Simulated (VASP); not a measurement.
The system is HfSi.

```xyz
2
Lattice="-0.0020 2.5973 2.5989 2.5975 -0.0012 2.5981 2.5979 2.5970 -0.0017" Properties=species:S:1:pos:R:3 pbc="T T T"
Hf    5.0941    5.1014    5.1592
Si    2.7245    2.7648    2.6508
```

- Program: VASP 6.6.1
- Task: relaxation of cell and atoms
- Functional: r2SCAN
- Potentials or basis: VASP PAW PBE potentials, release 64 (Hf_pv, Si)
- Cutoff: 600 eV
- k mesh: 6 × 6 × 6
- Occupations: fermi-dirac, width 0.1 eV
- Spin: no spin polarisation

At the start: pressure 20.5 GPa; volume 17.55 Å³/atom.

**Question.** Where does the relaxation end?

**Answer.** Over 16 steps the energy falls by 465.6 meV/atom and the volume is 19.04 Å³/atom (+8.5 %); space group Cm (No. 8, to 0.1 Å) before, Fm-3m (No. 225, to 0.1 Å).

The path:
```tsv
step	energy change (eV)	largest force (eV/Å)	pressure (GPa)	volume (Å³)
1	0.0000	4.5998	20.52	35.10
2	-0.2092	0.2976	-17.29	47.66
3	-0.7819	0.9565	-6.39	40.76
4	-0.7844	1.0570	-5.56	40.47
5	-0.7845	1.1173	-5.06	40.30
6	-0.9225	0.2671	0.78	37.85
7	-0.9238	0.1560	1.56	37.61
8	-0.9278	0.1033	-0.62	38.27
9	-0.9286	0.0359	-0.02	38.08
10	-0.9295	0.0169	-0.06	38.09
11	-0.9307	0.0501	-0.18	38.13
12	-0.9307	0.0614	-0.20	38.14
13	-0.9310	0.0069	0.36	37.97
14	-0.9311	0.0147	0.20	38.01
15	-0.9311	0.0279	-0.17	38.13
16	-0.9312	0.0090	0.00	38.08
```

Final structure:
```
Hf Si
1.0
    -0.00117    2.66677    2.66664
     2.66615   -0.00045    2.66651
     2.67245    2.67306   -0.00791
Hf Si
1 1
Direct
  0.00629 0.99713 0.00842
  0.50623 0.49690 0.50854
```

Caveat: the PAW data sets were made with another functional, which shifts forces and pressure a little.

Cost: the r2SCAN cell relaxation behind this (2 atoms in its input) needed 29 min of wall time on one MPI rank of AMD EPYC 9R45 (Zen 5). Launch command: `mpirun -np 1 vasp_std > vasp.out`. The host was shared with other jobs, which can slow a run.
